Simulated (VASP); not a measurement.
# TaS2 in VASP: single point with PBE+D3(BJ)

Aim: the single point of TaS2 with PBE+D3(BJ).

Program: VASP 6.6.1. These are calculated values, not measurements. Logs are shortened: lines on timing, memory, paths and dates and some standing lists are left out, and cuts for length are marked.

**1. The cell of the first run**

The cell holds a slab with vacuum, 3 atoms: a = 3.259 Å, b = 3.259 Å, c = 21.320 Å, α = 90.00°, β = 90.00°, γ = 120.00°.

**2. Single point, PBE+D3(BJ)**

INCAR

```
  PREC = Accurate
  ENCUT = 400
  EDIFF = 1E-6
  ISMEAR = 0
  SIGMA = 0.04
  LREAL = F
  LASPH = T
  NELM = 120
  ALGO = Normal
  ISIF = 2
  LWAVE = F
  LCHARG = F
  LDIPOL = T
  IDIPOL = 3
  DIPOL = 0.5 0.5 0.425
  GGA = PE
  IVDW = 12
  NBANDS = 18
  GGA_COMPAT = F
  NELMDL = -8
```

KPOINTS

```
Automatic mesh
0
Gamma
  12 12 1
```

POSCAR

```
TaS2
1.0
    3.2586927258      0.0000000000      0.0000000000
   -1.6293463629      2.8221106837      0.0000000000
    0.0000000000      0.0000000000     21.3200000000
S Ta
2 1
Direct
    0.6666666667      0.3333333333      0.3512009880
    0.6666666667      0.3333333333      0.4997017818
    0.3333333333      0.6666666667      0.4255488935
```

Potentials or basis: VASP PAW PBE potentials, release 64 (S, Ta_pv).

On the command line:

```
$ cat potpaw_PBE.64/S/POTCAR potpaw_PBE.64/Ta_pv/POTCAR > POTCAR
$ mpirun -np 1 vasp_std > vasp.out
```

OUTCAR:

```text
PREC = Accurate
   ENCUT = 400
   EDIFF = 1E-6
   ISMEAR = 0
   LREAL = F
   LASPH = T
   NELM = 120
   ISIF = 2
   GGA = PE
   IVDW = 12
   NELMDL = -8
 IVDW          = 12

 ion  position               nearest neighbor table
   1  0.667  0.333  0.351-   3 2.46   3 2.46   3 2.46
   2  0.667  0.333  0.500-   3 2.46   3 2.46   3 2.46
   3  0.333  0.667  0.426-   2 2.46   2 2.46   2 2.46   1 2.46   1 2.46   1 2.46

  LATTYP: Found a hexagonal cell.
 ALAT       =     3.2586927258
 C/A-ratio  =     6.5425008720

  Lattice vectors:

 A1 = (   3.2586927258,   0.0000000000,   0.0000000000)
 A2 = (  -1.6293463629,   2.8221106837,   0.0000000000)
 A3 = (   0.0000000000,   0.0000000000,  21.3200000000)

Analysis of symmetry for initial positions (statically):
=====================================================================
 Subroutine PRICEL returns:
 Original cell was already a primitive cell.

 Routine SETGRP: Setting up the symmetry group for a
 hexagonal supercell.

 Subroutine GETGRP returns: Found  6 space group operations
 (whereof  6 operations were pure point group operations)
 out of a pool of 24 trial point group operations.

The static configuration has the point symmetry C_3v.

Analysis of symmetry for dynamics (positions and initial velocities):
=====================================================================
 Subroutine PRICEL returns:
 Original cell was already a primitive cell.

 Routine SETGRP: Setting up the symmetry group for a
 hexagonal supercell.

 Subroutine GETGRP returns: Found  6 space group operations
 (whereof  6 operations were pure point group operations)
 out of a pool of 24 trial point group operations.

The dynamic configuration has the point symmetry C_3v.

 Subroutine INISYM returns: Found  6 space group operations
 (whereof  6 operations are pure point group operations),
 and found     1 'primitive' translations

----------------------------------------------------------------------------------------

                                     Primitive cell

  volume of cell :     196.0671

  direct lattice vectors                    reciprocal lattice vectors
     3.258692726  0.000000000  0.000000000     0.306871523  0.177172356  0.000000000
    -1.629346363  2.822110684  0.000000000     0.000000000  0.354344713  0.000000000
     0.000000000  0.000000000 21.320000000     0.000000000  0.000000000  0.046904315

  length of vectors
     3.258692726  3.258692726 21.320000000     0.354344713  0.354344713  0.046904315

  position of ions in fractional coordinates (direct lattice)
     0.666666667  0.333333333  0.351200988
     0.666666667  0.333333333  0.499701782
     0.333333333  0.666666667  0.425548894

  ion indices of the primitive-cell ions
   primitive index   ion index
                 1           1
                 2           2
                 3           3

----------------------------------------------------------------------------------------

 KPOINTS: Automatic mesh

Automatic generation of k-mesh.
 Grid dimensions read from file:
 generate k-points for:   12   12    1

 Generating k-lattice:

  Cartesian coordinates                     Fractional coordinates (reciprocal lattice)
     0.025572627  0.014764363  0.000000000     0.083333333  0.000000000  0.000000000
     0.000000000  0.029528726  0.000000000     0.000000000  0.083333333  0.000000000
     0.000000000  0.000000000  0.046904315     0.000000000  0.000000000  1.000000000

  Length of vectors
     0.029528726  0.029528726  0.046904315

  Shift w.r.t. Gamma in fractional coordinates (k-lattice)
     0.000000000  0.000000000  0.000000000

 Subroutine IBZKPT returns following result:
 ===========================================

 Found     19 irreducible k-points:

 Following reciprocal coordinates:
            Coordinates               Weight
  0.000000  0.000000  0.000000      1.000000
  0.083333  0.000000  0.000000      6.000000
  0.166667 -0.000000  0.000000      6.000000
  0.250000  0.000000  0.000000      6.000000
  0.333333  0.000000  0.000000      6.000000
  0.416667  0.000000  0.000000      6.000000
[... 11 lines left out ...]
  0.333333  0.250000  0.000000     12.000000
  0.333333  0.333333  0.000000      2.000000
   k-points           NKPTS =     19   k-points in BZ     NKDIM =     19   number of bands    NBANDS=     18
   number of dos      NEDOS =    301   number of ions     NIONS =      3
   total plane-waves  NPLWV =  80640
   dimension x,y,z NGX =    24 NGY =   24 NGZ =  140
   dimension x,y,z NGXF=    48 NGYF=   48 NGZF=  280
   ions per type =               2   1
   NGX,Y,Z   is equivalent  to a cutoff of  12.24, 12.24, 10.92 a.u.
   NGXF,Y,Z  is equivalent  to a cutoff of  24.49, 24.49, 21.83 a.u.
 SYSTEM =  unknown system
   PREC   = accura    normal or accurate (medium, high low for compatibility)
   ISTART =      0    job   : 0-new  1-cont  2-samecut
   ICHARG =      2    charge: 1-file 2-atom 10-const
   ISPIN  =      1    spin polarized calculation?
   LNONCOLLINEAR =      F non collinear calculations
   LSORBIT =      F    spin-orbit coupling
   LASPH  =      T    aspherical Exc in radial PAW
   ENCUT  =  400.0 eV  29.40 Ry    5.42 a.u.   5.31  5.31 34.77*2*pi/ulx,y,z
   NELM   =    120;   NELMIN=  2; NELMDL= -8     # of ELM steps
   EDIFF  = 0.1E-05   stopping-criterion for ELM
   LREAL  =      F    real-space projection
   EDIFFG = 0.1E-04   stopping-criterion for IOM
   NSW    =      0    number of steps for IOM
   IBRION =     -1    ionic relax: 0-MD 1-quasi-New 2-CG
   NFREE  =      0    steps in history (QN), initial steepest desc. (CG)
   ISIF   =      2    stress and relaxation
   ISYM   =      2    0-nonsym 1-usesym 2-fastsym
   POTIM  = 0.5000    time-step for ionic-motion
   TEBEG  =    0.0;   TEEND  =   0.0 temperature during run
   PSTRESS=    0.0 pullay stress
   NELECT =      23.0000    total number of electrons
   NUPDOWN=      -1.0000    fix difference up-down
   EMIN   =  10.00;   EMAX   =-10.00  energy-range for DOS
   EFERMI =   0.00;   METHOD = LEGACY
   ISMEAR =     0;   SIGMA  =   0.04  broadening in eV -4-tet -1-fermi 0-gaus
   EFERMI_NEDOS =   21; number of points for ismear=-14 and -15
   IALGO  =     38    algorithm
   IMIX   =      4    mixing-type and parameters
     AMIX     =   0.40;   BMIX     =  1.00
     AMIX_MAG =   1.60;   BMIX_MAG =  1.00
  volume/ion in A,a.u.               =      65.36       441.04
  Fermi-wavevector in a.u.,A,eV,Ry     =   0.801400  1.514426  8.738228  0.642242
  Thomas-Fermi vector in A             =   1.908879
   LORBIT       =      0    0 simple, 1 ext, 2 COOP (PROOUT), +10 PAW based schemes
   GGA     = PE    functional components
   LHFCALC =     F    Hartree Fock is set to
   AEXX    =    0.0000 exact exchange contribution
   IVDW    =    12    specifies the selected vdW correction
   LEPSILON=     F    determine dielectric tensor
   LRPA    =     F    only Hartree local field effects (RPA)
 non-spin polarized calculation
 Gauss-broadening in eV      SIGMA  =   0.04
  energy-cutoff  :      400.00
  volume of cell :      196.07
 maximum number of plane-waves:      3597
 NGX is ok and might be reduce to    24
   NGX = 11   NGY = 11   NGZ = 69

 dipolmoment           0.000000      0.000000      0.000227 electrons x Angstroem

 number of electron      23.0000002 magnetization

 dipolmoment           0.000000      0.000000     -0.000503 electrons x Angstroem

 Free energy of the ion-electron system (eV)
  ---------------------------------------------------
  ext. energy  EPLUGINS =         0.00000000
  ---------------------------------------------------
  free energy    TOTEN  =       -23.15687362 eV

  energy without entropy =      -23.15522530  energy(sigma->0) =      -23.15604946

 E-fermi :  -2.7825     XC(G=0):  -3.5306

 val. band max:       -2.7963021438   @ k =   0.2500   0.0000   0.0000
 cond. band min:      -2.6628047470   @ k =   0.3333   0.1667   0.0000
 fundamental gap:      0.1334973969
 Fermi energy:        -2.7825203761

 k-point     1 :       0.0000    0.0000    0.0000
  band No.  band energies     occupation
      1     -37.1539      2.00000
      2     -36.9932      2.00000
      3     -36.9932      2.00000
      4     -16.9090      2.00000
      5     -15.3511      2.00000
      6      -8.5143      2.00000
[... 10 lines left out ...]
     17       2.2282      0.00000
     18       2.8278      0.00000

 k-point     2 :       0.0833    0.0000    0.0000
  band No.  band energies     occupation
      1     -37.1490      2.00000
      2     -37.0192      2.00000
      3     -36.9991      2.00000
      4     -16.8020      2.00000
      5     -15.3167      2.00000
      6      -8.3834      2.00000
[... 10 lines left out ...]
     17       2.6207      0.00000
     18       2.9634      0.00000

 k-point     3 :       0.1667   -0.0000    0.0000
  band No.  band energies     occupation
      1     -37.1355      2.00000
      2     -37.0895      2.00000
      3     -37.0152      2.00000
      4     -16.4989      2.00000
      5     -15.2193      2.00000
      6      -8.0280      2.00000
[... 10 lines left out ...]
     17       3.1902      0.00000
     18       3.3480      0.00000

 k-point     4 :       0.2500    0.0000    0.0000
  band No.  band energies     occupation
      1     -37.1839      2.00000
      2     -37.1171      2.00000
      3     -37.0371      2.00000
      4     -16.0536      2.00000
      5     -15.0772      2.00000
      6      -7.6472      2.00000
[... 10 lines left out ...]
     17       3.7520      0.00000
     18       3.9360      0.00000

 k-point     5 :       0.3333    0.0000    0.0000
  band No.  band energies     occupation
      1     -37.2767      2.00000
      2     -37.0986      2.00000
      3     -37.0588      2.00000
      4     -15.5585      2.00000
      5     -14.9224      2.00000
      6      -7.9260      2.00000
[... 10 lines left out ...]
     17       4.1059      0.00000
     18       4.6114      0.00000

 k-point     6 :       0.4167    0.0000    0.0000
  band No.  band energies     occupation
      1     -37.3435      2.00000
      2     -37.0851      2.00000
      3     -37.0747      2.00000
      4     -15.1499      2.00000
      5     -14.7993      2.00000
      6      -8.4168      2.00000
[... 10 lines left out ...]
     17       3.4286      0.00000
     18       5.0588      0.00000

 k-point     7 :       0.5000    0.0000    0.0000
  band No.  band energies     occupation
      1     -37.3678      2.00000
      2     -37.0805      2.00000
      3     -37.0801      2.00000
      4     -14.9870      2.00000
      5     -14.7517      2.00000
      6      -8.6133      2.00000
[... 10 lines left out ...]
     17       2.8376      0.00000
     18       5.2446      0.00000

 k-point     8 :       0.0833    0.0833    0.0000
  band No.  band energies     occupation
      1     -37.1398      2.00000
      2     -37.0660      2.00000
      3     -37.0114      2.00000
      4     -16.5968      2.00000
      5     -15.2507      2.00000
      6      -8.1372      2.00000
[... 10 lines left out ...]
     17       3.0554      0.00000
     18       3.2241      0.00000
[... 124 lines left out ...]
     17       4.7035      0.00000
     18       5.0416      0.00000

 k-point    15 :       0.3333    0.1667    0.0000
  band No.  band energies     occupation
      1     -37.3212      2.00000
      2     -37.1292      2.00000
      3     -37.0801      2.00000
      4     -15.0036      2.00000
      5     -14.7358      2.00000
      6      -8.0915      2.00000
[... 10 lines left out ...]
     17       3.9469      0.00000
     18       5.5595      0.00000

 k-point    16 :       0.4167    0.1667    0.0000
  band No.  band energies     occupation
      1     -37.3373      2.00000
      2     -37.1394      2.00000
      3     -37.0758      2.00000
      4     -14.8607      2.00000
      5     -14.6900      2.00000
      6      -8.2167      2.00000
[... 10 lines left out ...]
     17       3.4126      0.00000
     18       6.0298      0.00000

 k-point    17 :       0.2500    0.2500    0.0000
  band No.  band energies     occupation
      1     -37.2991      2.00000
      2     -37.1520      2.00000
      3     -37.0801      2.00000
      4     -15.0091      2.00000
      5     -14.7304      2.00000
      6      -7.8417      2.00000
[... 10 lines left out ...]
     17       4.5003      0.00000
     18       5.4490      0.00000

 k-point    18 :       0.3333    0.2500    0.0000
  band No.  band energies     occupation
      1     -37.3036      2.00000
      2     -37.1896      2.00000
      3     -37.0733      2.00000
      4     -14.7877      2.00000
      5     -14.6524      2.00000
      6      -7.8095      2.00000
[... 10 lines left out ...]
     17       4.0599      0.00000
     18       5.3285      0.00000

 k-point    19 :       0.3333    0.3333    0.0000
  band No.  band energies     occupation
      1     -37.2749      2.00000
      2     -37.2339      2.00000
      3     -37.0709      2.00000
      4     -14.7074      2.00000
      5     -14.6193      2.00000
      6      -7.8414      2.00000
[... 10 lines left out ...]
     17       4.3332      0.00000
     18       4.7527      0.00000

------------------------ aborting loop because EDIFF is reached ----------------------------------------

 vacuum level on the upper side and lower side of the slab       (xc-potential included)        -0.210        -0.201

 Edisp (eV)   -0.89363

 E8    (eV) :    -0.4074

  FORCE on cell =-STRESS in cart. coord.  units (eV):
  Direction    XX          YY          ZZ          XY          YZ          ZX
  --------------------------------------------------------------------------------------
  -------------------------------------------------------------------------------------
  Total       1.60496     1.60496     0.05577     0.00000     0.00000     0.00000
  in kB      13.11503    13.11503     0.45575     0.00000     0.00000     0.00000
  external pressure =        8.90 kB  Pullay stress =        0.00 kB

 VOLUME and BASIS-vectors are now :
 -----------------------------------------------------------------------------
  energy-cutoff  :      400.00
  volume of cell :      196.07
      direct lattice vectors                 reciprocal lattice vectors
     3.258692726  0.000000000  0.000000000     0.306871523  0.177172356  0.000000000
    -1.629346363  2.822110684  0.000000000     0.000000000  0.354344713  0.000000000
     0.000000000  0.000000000 21.320000000     0.000000000  0.000000000  0.046904315

 POSITION                                       TOTAL-FORCE (eV/Angst)
 -----------------------------------------------------------------------------------
      1.62935      0.94070      7.48761        -0.000000      0.000000     -0.001280
      1.62935      0.94070     10.65364         0.000000     -0.000000      0.053631
     -0.00000      1.88141      9.07270         0.000000     -0.000000     -0.052351
 -----------------------------------------------------------------------------------
    total drift:                               -0.000000      0.000000     -0.000543

  FREE ENERGIE OF THE ION-ELECTRON SYSTEM (eV)
  ---------------------------------------------------
  free  energy   TOTEN  =       -24.0505076691 eV

  energy  without entropy=      -24.0488593478  energy(sigma->0) =      -24.04968351

 vacuum level on the upper side and lower side of the slab         2.935         2.944
```

It took 76 s on 1 thread of Intel Xeon (Emerald Rapids), shared host; peak memory 0.27 GiB.

Results:

```yaml
Free_energy: -24.0505 eV
Largest_force: 0.054 eV/Å
Band_gap_on_the_k_mesh: zero (an odd number of electrons rules out a gap without spin polarisation)
Dispersion_energy_per_atom: -0.298 eV
```

Forces in eV/Å, atoms in the order of the input:
```
S    0.000  0.000 -0.001
S    0.000  0.000  0.054
Ta   0.000  0.000 -0.052
```

Caveat: spin-orbit coupling is left out, which moves the levels of the heavy elements; an odd number of electrons without spin polarisation forces a metal; a magnetic or distorted state may lie lower.

The gap in the log of VASP goes by the Fermi energy; the results here count the filled bands.